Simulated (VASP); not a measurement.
# Ba3Ta in VASP: further runs

Runs on Ba3Ta. Level: PBE. Tasks: relaxation of cell and atoms, single point.

Program: VASP 6.6.1. These are calculated values, not measurements. Logs are shortened: lines on timing, memory, paths and dates and some standing lists are left out, and cuts for length are marked.

## 1. The cell of the first run

Symmetry: Pm-3m, No. 221, cubic system. Conventional cell: a = 5.396 Å, b = 5.396 Å, c = 5.396 Å, α = 90.00°, β = 90.00°, γ = 90.00°. Ba (site symmetry 4/mmm) has 8 Ba at 3.82 Å and 4 Ta at 3.82 Å within 5.0 Å. Within 5.0 Å of Ta (site symmetry m-3m) lie 12 Ba at 3.82 Å.

## 2. Relaxation of cell and atoms, PBE

Input file INCAR:

```
SYSTEM = Ba3Ta
  PREC = Accurate
  ENCUT = 600
  EDIFF = 1E-6
  ISMEAR = 0
  SIGMA = 0.1
  LREAL = .False.
  LASPH = .True.
  NELM = 60
  ALGO = Fast
  ISIF = 3
  LWAVE = .False.
  LCHARG = .False.
  GGA = PE
  IBRION = 2
  NSW = 100
  EDIFFG = -0.01
```

Input file KPOINTS:

```
Automatic mesh
0
Gamma
  10 10 10
  0 0 0
```

Input file POSCAR:

```
Ba3Ta
1.0
    5.3962808879      0.0000000000      0.0000000000
    0.0000000000      5.3962808879      0.0000000000
    0.0000000000      0.0000000000      5.3962808879
Ba Ta
3 1
Direct
    0.0000000000      0.5000000000      0.5000000000
    0.5000000000      0.0000000000      0.5000000000
    0.5000000000      0.5000000000      0.0000000000
    0.0000000000      0.0000000000      0.0000000000
```

Potentials or basis: VASP PAW PBE potentials, release 64 (Ba_sv, Ta_pv).

Run with:

```
cat potpaw_PBE.64/Ba_sv/POTCAR potpaw_PBE.64/Ta_pv/POTCAR > POTCAR
mpirun -np 1 vasp_std > vasp.out
```

OUTCAR:

```text
SYSTEM = Ba3Ta
   PREC = Accurate
   ENCUT = 600
   EDIFF = 1E-6
   ISMEAR = 0
   LREAL = .False.
   LASPH = .True.
   NELM = 60
   ISIF = 3
   GGA = PE
   IBRION = 2
   NSW = 100
   EDIFFG = -0.01

 ion  position               nearest neighbor table
   1  0.000  0.500  0.500-   2 3.82   3 3.82   4 3.82   3 3.82   4 3.82   2 3.82   4 3.82   4 3.82
                             2 3.82   3 3.82   3 3.82   2 3.82
   2  0.500  0.000  0.500-   1 3.82   3 3.82   4 3.82   3 3.82   4 3.82   1 3.82   3 3.82   3 3.82
                             1 3.82   4 3.82   4 3.82   1 3.82
   3  0.500  0.500  0.000-   1 3.82   2 3.82   4 3.82   1 3.82   2 3.82   2 3.82   4 3.82   2 3.82
                             1 3.82   4 3.82   1 3.82   4 3.82
   4  0.000  0.000  0.000-   1 3.82   2 3.82   3 3.82   1 3.82   2 3.82   1 3.82   3 3.82   1 3.82
                             2 3.82   3 3.82   2 3.82   3 3.82

  LATTYP: Found a simple cubic cell.
 ALAT       =     5.3962808879

  Lattice vectors:

 A1 = (   5.3962808879,   0.0000000000,   0.0000000000)
 A2 = (   0.0000000000,   5.3962808879,   0.0000000000)
 A3 = (   0.0000000000,   0.0000000000,   5.3962808879)

Analysis of symmetry for initial positions (statically):
=====================================================================
 Subroutine PRICEL returns:
 Original cell was already a primitive cell.

 Routine SETGRP: Setting up the symmetry group for a
 simple cubic supercell.

 Subroutine GETGRP returns: Found 48 space group operations
 (whereof 48 operations were pure point group operations)
 out of a pool of 48 trial point group operations.

The static configuration has the point symmetry O_h .

Analysis of symmetry for dynamics (positions and initial velocities):
=====================================================================
 Subroutine PRICEL returns:
 Original cell was already a primitive cell.

 Routine SETGRP: Setting up the symmetry group for a
 simple cubic supercell.

 Subroutine GETGRP returns: Found 48 space group operations
 (whereof 48 operations were pure point group operations)
 out of a pool of 48 trial point group operations.

The dynamic configuration has the point symmetry O_h .

 Subroutine INISYM returns: Found 48 space group operations
 (whereof 48 operations are pure point group operations),
 and found     1 'primitive' translations

----------------------------------------------------------------------------------------

                                     Primitive cell

  volume of cell :     157.1389

  direct lattice vectors                    reciprocal lattice vectors
     5.396280888  0.000000000  0.000000000     0.185312815  0.000000000  0.000000000
     0.000000000  5.396280888  0.000000000     0.000000000  0.185312815  0.000000000
     0.000000000  0.000000000  5.396280888     0.000000000  0.000000000  0.185312815

  length of vectors
     5.396280888  5.396280888  5.396280888     0.185312815  0.185312815  0.185312815

  position of ions in fractional coordinates (direct lattice)
     0.000000000  0.500000000  0.500000000
     0.500000000  0.000000000  0.500000000
     0.500000000  0.500000000  0.000000000
     0.000000000  0.000000000  0.000000000

  ion indices of the primitive-cell ions
   primitive index   ion index
                 1           1
                 2           2
                 3           3
                 4           4

----------------------------------------------------------------------------------------

 KPOINTS: Automatic mesh

Automatic generation of k-mesh.
 Grid dimensions read from file:
 generate k-points for:   10   10   10

 Generating k-lattice:

  Cartesian coordinates                     Fractional coordinates (reciprocal lattice)
     0.018531281  0.000000000  0.000000000     0.100000000  0.000000000  0.000000000
     0.000000000  0.018531281  0.000000000     0.000000000  0.100000000  0.000000000
     0.000000000  0.000000000  0.018531281     0.000000000  0.000000000  0.100000000

  Length of vectors
     0.018531281  0.018531281  0.018531281

  Shift w.r.t. Gamma in fractional coordinates (k-lattice)
     0.000000000  0.000000000  0.000000000

 Subroutine IBZKPT returns following result:
 ===========================================

 Found     56 irreducible k-points:

 Following reciprocal coordinates:
            Coordinates               Weight
  0.000000  0.000000  0.000000      1.000000
  0.100000  0.000000  0.000000      6.000000
  0.200000  0.000000  0.000000      6.000000
  0.300000  0.000000  0.000000      6.000000
  0.400000  0.000000  0.000000      6.000000
  0.500000  0.000000  0.000000      3.000000
[... 16 lines left out ...]
  0.200000  0.100000  0.100000     24.000000
  0.300000  0.100000  0.100000     24.000000
 [... further k-points ...]
   k-points           NKPTS =     56   k-points in BZ     NKDIM =     56   number of bands    NBANDS=     24
   number of dos      NEDOS =    301   number of ions     NIONS =      4
   total plane-waves  NPLWV = 110592
   dimension x,y,z NGX =    48 NGY =   48 NGZ =   48
   dimension x,y,z NGXF=    96 NGYF=   96 NGZF=   96
   ions per type =               3   1
   NGX,Y,Z   is equivalent  to a cutoff of  14.79, 14.79, 14.79 a.u.
   NGXF,Y,Z  is equivalent  to a cutoff of  29.58, 29.58, 29.58 a.u.
 SYSTEM =  Ba3Ta
   PREC   = accura    normal or accurate (medium, high low for compatibility)
   ISTART =      0    job   : 0-new  1-cont  2-samecut
   ICHARG =      2    charge: 1-file 2-atom 10-const
   ISPIN  =      1    spin polarized calculation?
   LNONCOLLINEAR =      F non collinear calculations
   LSORBIT =      F    spin-orbit coupling
   LASPH  =      T    aspherical Exc in radial PAW
   ENCUT  =  600.0 eV  44.10 Ry    6.64 a.u.  10.78 10.78 10.78*2*pi/ulx,y,z
   NELM   =     60;   NELMIN=  2; NELMDL= -5     # of ELM steps
   EDIFF  = 0.1E-05   stopping-criterion for ELM
   LREAL  =      F    real-space projection
   EDIFFG = -.1E-01   stopping-criterion for IOM
   NSW    =    100    number of steps for IOM
   IBRION =      2    ionic relax: 0-MD 1-quasi-New 2-CG
   NFREE  =      1    steps in history (QN), initial steepest desc. (CG)
   ISIF   =      3    stress and relaxation
   ISYM   =      2    0-nonsym 1-usesym 2-fastsym
   POTIM  = 0.5000    time-step for ionic-motion
   TEBEG  =    0.0;   TEEND  =   0.0 temperature during run
   PSTRESS=    0.0 pullay stress
   NELECT =      41.0000    total number of electrons
   NUPDOWN=      -1.0000    fix difference up-down
   EMIN   =  10.00;   EMAX   =-10.00  energy-range for DOS
   EFERMI =   0.00;   METHOD = LEGACY
   ISMEAR =     0;   SIGMA  =   0.10  broadening in eV -4-tet -1-fermi 0-gaus
   EFERMI_NEDOS =   21; number of points for ismear=-14 and -15
   IALGO  =     68    algorithm
   IMIX   =      4    mixing-type and parameters
     AMIX     =   0.40;   BMIX     =  1.00
     AMIX_MAG =   1.60;   BMIX_MAG =  1.00
  volume/ion in A,a.u.               =      39.28       265.11
  Fermi-wavevector in a.u.,A,eV,Ry     =   1.046104  1.976850 14.889315  1.094334
  Thomas-Fermi vector in A             =   2.180928
   LORBIT       =      0    0 simple, 1 ext, 2 COOP (PROOUT), +10 PAW based schemes
   GGA     = PE    functional components
   LHFCALC =     F    Hartree Fock is set to
   AEXX    =    0.0000 exact exchange contribution
   IVDW    =     0    specifies the selected vdW correction
   LEPSILON=     F    determine dielectric tensor
   LRPA    =     F    only Hartree local field effects (RPA)
 conjugate gradient relaxation of ions
 non-spin polarized calculation
 RMM-DIIS sequential band-by-band and
 Gauss-broadening in eV      SIGMA  =   0.10
  energy-cutoff  :      600.00
  volume of cell :      157.14
 maximum number of plane-waves:      5262
 NGX is ok and might be reduce to    48

--------------------------------------- Ionic step        1  -------------------------------------------

 number of electron      41.0000002 magnetization

 Free energy of the ion-electron system (eV)
  ---------------------------------------------------
  ext. energy  EPLUGINS =         0.00000000
  ---------------------------------------------------
  free energy    TOTEN  =       -13.32080058 eV

  energy without entropy =      -13.27477946  energy(sigma->0) =      -13.29779002

------------------------ aborting loop because EDIFF is reached ----------------------------------------

  FORCE on cell =-STRESS in cart. coord.  units (eV):
  Direction    XX          YY          ZZ          XY          YZ          ZX
  --------------------------------------------------------------------------------------
  -------------------------------------------------------------------------------------
  Total        0.5400410      0.5400410      0.5400410     -0.0000000     -0.0000000      0.0000000
  in kB        5.5062216      5.5062216      5.5062216     -0.0000000     -0.0000000      0.0000000
  external PRESSURE =       5.5062216 kB  Pullay stress =       0.0000000 kB

 VOLUME and BASIS-vectors are now :
 -----------------------------------------------------------------------------
  energy-cutoff  :      600.00
  volume of cell :      157.14
      direct lattice vectors                 reciprocal lattice vectors
     5.396280888  0.000000000  0.000000000     0.185312815  0.000000000  0.000000000
     0.000000000  5.396280888  0.000000000     0.000000000  0.185312815  0.000000000
     0.000000000  0.000000000  5.396280888     0.000000000  0.000000000  0.185312815
[... 39 lines left out ...]
 POSITION                                       TOTAL-FORCE (eV/Angst)
 -----------------------------------------------------------------------------------
     -0.00000      2.71571      2.71571         0.000000      0.000000      0.000000
      2.71571     -0.00000      2.71571        -0.000000      0.000000      0.000000
      2.71571      2.71571      0.00000        -0.000000     -0.000000      0.000000
      0.00000      0.00000      0.00000        -0.000000     -0.000000      0.000000
 -----------------------------------------------------------------------------------
    total drift:                                0.000000     -0.000000     -0.000000

  FREE ENERGIE OF THE ION-ELECTRON SYSTEM (eV)
  ---------------------------------------------------
  free  energy   TOTEN  =       -13.3276554136 eV

  energy  without entropy=      -13.2804873236  energy(sigma->0) =      -13.30407137

--------------------------------------- Ionic step        3  -------------------------------------------

 number of electron      40.9999998 magnetization

 Free energy of the ion-electron system (eV)
  ---------------------------------------------------
  ext. energy  EPLUGINS =         0.00000000
  ---------------------------------------------------
  free energy    TOTEN  =       -13.32835868 eV

  energy without entropy =      -13.28080211  energy(sigma->0) =      -13.30458039

 E-fermi :   2.7890     XC(G=0):  -8.9505

 val. band max:        2.7833064637   @ k =   0.4000   0.1000   0.1000
 cond. band min:       2.7919859139   @ k =   0.4000   0.2000   0.2000
 fundamental gap:      0.0086794503
 Fermi energy:         2.7890368952

 k-point     1 :       0.0000    0.0000    0.0000
  band No.  band energies     occupation
      1     -32.1242      2.00000
      2     -32.1242      2.00000
      3     -32.1242      2.00000
      4     -25.3914      2.00000
      5     -25.1444      2.00000
      6     -25.1444      2.00000
[... 16 lines left out ...]
     23       4.3336      0.00000
     24       4.3336      0.00000
[... 598 lines left out ...]
      2     -32.1242      2.00000
      3     -32.1242      2.00000
      4     -25.3392      2.00000
      5     -25.1892      2.00000
      6     -25.1516      2.00000
[... 16 lines left out ...]
     23       3.4420      0.00000
     24       3.8613      0.00000

 [... further k-points ...]

------------------------ aborting loop because EDIFF is reached ----------------------------------------

  FORCE on cell =-STRESS in cart. coord.  units (eV):
  Direction    XX          YY          ZZ          XY          YZ          ZX
  --------------------------------------------------------------------------------------
  -------------------------------------------------------------------------------------
  Total        0.0324672      0.0324672      0.0324672     -0.0000000      0.0000000      0.0000000
  in kB        0.3223993      0.3223993      0.3223993     -0.0000000      0.0000000      0.0000000
  external PRESSURE =       0.3223993 kB  Pullay stress =       0.0000000 kB

 VOLUME and BASIS-vectors are now :
 -----------------------------------------------------------------------------
  energy-cutoff  :      600.00
  volume of cell :      161.35
      direct lattice vectors                 reciprocal lattice vectors
     5.444028743  0.000000000  0.000000000     0.183687495  0.000000000  0.000000000
    -0.000000000  5.444028743 -0.000000000    -0.000000000  0.183687495  0.000000000
    -0.000000000 -0.000000000  5.444028743    -0.000000000  0.000000000  0.183687495

 POSITION                                       TOTAL-FORCE (eV/Angst)
 -----------------------------------------------------------------------------------
     -0.00000      2.72201      2.72201         0.000000     -0.000000      0.000000
      2.72201     -0.00000      2.72201        -0.000000      0.000000      0.000000
      2.72201      2.72201      0.00000        -0.000000      0.000000      0.000000
      0.00000      0.00000      0.00000        -0.000000     -0.000000      0.000000
 -----------------------------------------------------------------------------------
    total drift:                                0.000000     -0.000000     -0.000000

  FREE ENERGIE OF THE ION-ELECTRON SYSTEM (eV)
  ---------------------------------------------------
  free  energy   TOTEN  =       -13.3283586833 eV

  energy  without entropy=      -13.2808021064  energy(sigma->0) =      -13.30458039

 reached required accuracy - stopping structural energy minimisation
```

Wall time 11 min (1 thread of Intel Xeon 6975P-C (Granite Rapids), shared host); peak memory 0.52 GiB.

What came out:

```
Free energy                           : -13.3284 eV
Relaxed volume                        : 40.34 Å³/atom
Relaxed cell                          : a = 5.444 Å, b = 5.444 Å, c = 5.444 Å, α = 90.00°, β = 90.00°, γ = 90.00°
Space group after relaxing (to 0.1 Å) : Pm-3m (No. 221)
Energy gained by relaxing             : 1.9 meV/atom
Ionic steps                           : 3
Pressure after relaxing               : 0.0 GPa
Band gap on the k mesh                : zero (an odd number of electrons rules out a gap without spin polarisation)
```

The path:
| step | energy change (eV) | largest force (eV/Å) | pressure (GPa) | volume (Å³) |
| --- | --- | --- | --- | --- |
| 1 | 0.0000 | 0.0000 | 0.55 | 157.14 |
| 2 | -0.0069 | 0.0000 | 0.15 | 160.23 |
| 3 | -0.0076 | 0.0000 | 0.03 | 161.35 |

Final structure:
```xyz
4
Lattice="5.4440 0.0000 0.0000 0.0000 5.4440 0.0000 0.0000 0.0000 5.4440" Properties=species:S:1:pos:R:3 pbc="T T T"
Ba    0.0000    2.7220    2.7220
Ba    2.7220    0.0000    2.7220
Ba    2.7220    2.7220    0.0000
Ta    0.0000    0.0000    0.0000
```

Caveat: spin-orbit coupling is left out, which moves the levels of the heavy elements.

## 3. Single point, PBE

This run uses another cell than the first one, of 30.99 Å³/atom.

Input file INCAR:

```
ALGO = Fast
EDIFF = 1E-6
ENCUT = 520
GGA = PE
ISIF = 2
ISMEAR = 0
LASPH = T
LCHARG = F
LREAL = F
LWAVE = F
NBANDS = 28
NELM = 80
PREC = Accurate
SIGMA = 0.1
```

Input file KPOINTS:

```
k-points
0
Gamma
  4 4 4
```

Input file POSCAR:

```
Ba3Ta
1.0
    5.0032116442      0.0000000000      0.0000000000
    0.0000000000      5.0032116442      0.0000000000
    0.0000000000      0.0000000000      4.9517856116
Ba Ta
3 1
Direct
    0.0000000000      0.5000000000      0.5000000000
    0.5000000000      0.0000000000      0.5000000000
    0.5000000000      0.5000000000      0.0000000000
    0.0000000000      0.0000000000      0.0000000000
```

Potentials or basis: VASP PAW PBE potentials, release 64 (Ba_sv, Ta_pv).

Run with:

```
cat potpaw_PBE.64/Ba_sv/POTCAR potpaw_PBE.64/Ta_pv/POTCAR > POTCAR
mpirun -np 1 vasp_std > vasp.out
```

Run time: 68 s. Hardware: 1 thread of AMD EPYC 9R45 (Zen 5), shared host; peak memory 0.23 GiB.

Results (log left out):

```
Free energy            : -12.6110 eV
Pressure               : 7.4 GPa
Band gap on the k mesh : zero (an odd number of electrons rules out a gap without spin polarisation)
```

Levels at points of the mesh, in eV from the Fermi level:
| k point | band 17 | band 18 | band 19 | band 20 | band 21 | band 22 | band 23 | band 24 |
| --- | --- | --- | --- | --- | --- | --- | --- | --- |
| (0.00, 0.00, 0.00) | -2.28 | -2.00 | -1.99 | -1.55 | -1.52 | -1.52 | 1.61 | 1.61 |
| (0.50, 0.00, 0.00) | -1.39 | -0.74 | -0.64 | -0.49 | 0.18 | 0.45 | 0.45 | 0.48 |
| (0.50, 0.50, 0.00) | -0.38 | -0.09 | 0.04 | 0.33 | 0.33 | 0.43 | 0.43 | 0.90 |
| (0.00, 0.00, 0.50) | -1.36 | -0.74 | -0.58 | -0.42 | 0.19 | 0.49 | 0.49 | 0.49 |
| (0.50, 0.00, 0.50) | -0.37 | -0.17 | 0.06 | 0.36 | 0.37 | 0.39 | 0.41 | 0.90 |
| (0.50, 0.50, 0.50) | -1.38 | -1.38 | -1.38 | 0.38 | 0.45 | 1.21 | 1.21 | 1.32 |

Caveat: the cell stands under pressure; spin-orbit coupling is left out, which moves the levels of the heavy elements.

## 4. Single point, PBE

Input file INCAR:

```
ALGO = Normal ; EDIFF = 1E-6
ENCUT = 520 ; GGA = PE
ISIF = 2 ; ISMEAR = 0
LASPH = T ; LCHARG = F
LREAL = F ; LWAVE = F
NBANDS = 28 ; NELM = 60
PREC = Accurate ; SIGMA = 0.1
```

KPOINTS is that of step 3.

Input file POSCAR:

```
Ba3Ta
1.0
    5.4060963112      0.0000000000      0.0000000000
    0.0000000000      5.4060963112      0.0000000000
    0.0000000000      0.0000000000      5.3766500411
Ba Ta
3 1
Direct
    0.0000000000      0.5000000000      0.5000000000
    0.5000000000      0.0000000000      0.5000000000
    0.5000000000      0.5000000000      0.0000000000
    0.0000000000      0.0000000000      0.0000000000
```

Run with:

```
cat potpaw_PBE.64/Ba_sv/POTCAR potpaw_PBE.64/Ta_pv/POTCAR > POTCAR
mpirun -np 1 vasp_std > vasp.out
```

Wall time 45 s (1 thread of AMD EPYC 9R45 (Zen 5), shared host); peak memory 0.24 GiB.

It converged, with:

- Free energy: -13.3076 eV
- Pressure: 0.5 GPa
- Band gap on the k mesh: zero (an odd number of electrons rules out a gap without spin polarisation)

Levels at points of the mesh, in eV from the Fermi level:
| k point | band 18 | band 19 | band 20 | band 21 | band 22 | band 23 |
| --- | --- | --- | --- | --- | --- | --- |
| (0.00, 0.00, 0.00) | -1.35 | -1.35 | -0.90 | -0.88 | -0.88 | 1.58 |
| (0.50, 0.00, 0.00) | -0.45 | -0.43 | -0.34 | 0.32 | 0.33 | 0.42 |
| (0.50, 0.50, 0.00) | -0.16 | -0.16 | 0.09 | 0.20 | 0.28 | 0.28 |
| (0.00, 0.00, 0.50) | -0.43 | -0.40 | -0.34 | 0.33 | 0.33 | 0.43 |
| (0.50, 0.00, 0.50) | -0.14 | -0.14 | 0.09 | 0.16 | 0.27 | 0.27 |
| (0.50, 0.50, 0.50) | -1.10 | -1.10 | 0.46 | 0.49 | 1.23 | 1.23 |

Caveat: spin-orbit coupling is left out, which moves the levels of the heavy elements.

## 5. Overview

| task | cell | k mesh | cutoff (eV) | gap on the mesh (eV) | pressure (GPa) |
| --- | --- | --- | --- | --- | --- |
| relaxation of cell and atoms | relaxed from a = 5.396 Å, 4 atoms | 10 × 10 × 10 | 600 | none | 0.0 |
| single point | a = 5.003, b = 5.003, c = 4.952 Å, 4 atoms | 4 × 4 × 4 | 520 | none | 7.4 |
| single point | a = 5.406, b = 5.406, c = 5.377 Å, 4 atoms | 4 × 4 × 4 | 520 | none | 0.5 |

Alike in all rows: level PBE; potentials or basis VASP PAW PBE potentials, release 64 (Ba_sv, Ta_pv); no spin polarisation; smearing gaussian 0.1 eV.

Caveats: spin-orbit coupling is left out, which moves the levels of the heavy elements; the cell stands under pressure (at least some runs).

Total energies depend on the potentials used, so only differences within one code and one set of settings carry meaning.

The gap in the log of VASP goes by the Fermi energy; the results here count the filled bands.